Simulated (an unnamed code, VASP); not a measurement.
## MoS2 in VASP and in the unnamed code

```
CELL_PARAMETERS angstrom
3.18543 0.00000 0.00000
-1.59271 2.75866 0.00000
0.00000 0.00000 24.52000
ATOMIC_POSITIONS crystal
S 0.66667 0.33333 0.31430
S 0.66667 0.33333 0.43994
Mo 0.33333 0.66667 0.37710
```

Alike in both runs: task single point; functional PBEsol; dispersion D4; k mesh 12 × 12 × 1; occupations gaussian, width 0.04 eV; no spin polarisation.

|  | VASP | unnamed code |
| --- | --- | --- |
| version | VASP 6.6.1 | unnamed code |
| potentials or method | VASP PAW PBE potentials, release 64 (S, Mo_sv), cutoff 400 eV | scalar-relativistic, plane waves, PAW |
| valence electrons in the cell | 26 | 26 |

```tsv
	VASP	unnamed code	unnamed code less VASP
gap on the k mesh at the Fermi level (eV)	1.51	1.50	-0.012
least direct gap on the mesh (eV)	1.64	1.64	-0.004
rms of the force components (eV/Å)	0.007	0.006	-0.0002
```

VASP's potentials were made for PBE, not for PBEsol, and the unnamed code warns of the same on its side.

How long it took:

- unnamed code: 3.6 s of wall time on 2 threads of an Intel Xeon 6975P-C (Granite Rapids), started by `dft run input.yaml --threads 2 --pin off --max-ram 5120MiB --backend cpu --events-out ev --progress --plain --runs-dir out`.

Each time is that of a single run on a shared host, so it is rough. A run may also have computed things that aren't shown. The unnamed code was a development build. These times show the scale of the cost.
